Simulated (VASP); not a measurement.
SnO, 4 atoms in the cell. The cell holds a slab with vacuum, 4 atoms: a = 3.757 Å, b = 3.757 Å, c = 30.634 Å, α = 90.00°, β = 90.00°, γ = 90.00°. 

```yaml
Program: VASP 6.6.1
Task: single point
Functional: PBE
Dispersion: D3(BJ)
Potentials_or_basis: VASP PAW PBE potentials, release 64 (Sn_d, O)
Cutoff: 520 eV
k_mesh: 6 × 6 × 1
Occupations: gaussian, width 0.02 eV
Spin: no spin polarisation
Dipole_correction: yes
Further_INCAR_settings: ALGO = Normal; EDIFF = 1e-06; NBANDS = 28
```

Potentials or basis: VASP PAW PBE potentials, release 64 (Sn_d, O).

Command:

```console
$ cat potpaw_PBE.64/Sn_d/POTCAR potpaw_PBE.64/O/POTCAR > POTCAR
$ mpirun -np 1 vasp_std > vasp.out
```

Hardware: 1 thread of Intel(R) Xeon(R) 6975P-C (Granite Rapids) (shared host).

**Question.** How long does it take, and how much memory?

**Answer.** It took 97 s on 1 thread of Intel(R) Xeon(R) 6975P-C (Granite Rapids), with other jobs on the host, peak memory 0.46 GiB. Counts: scf iterations 22, k points 10.
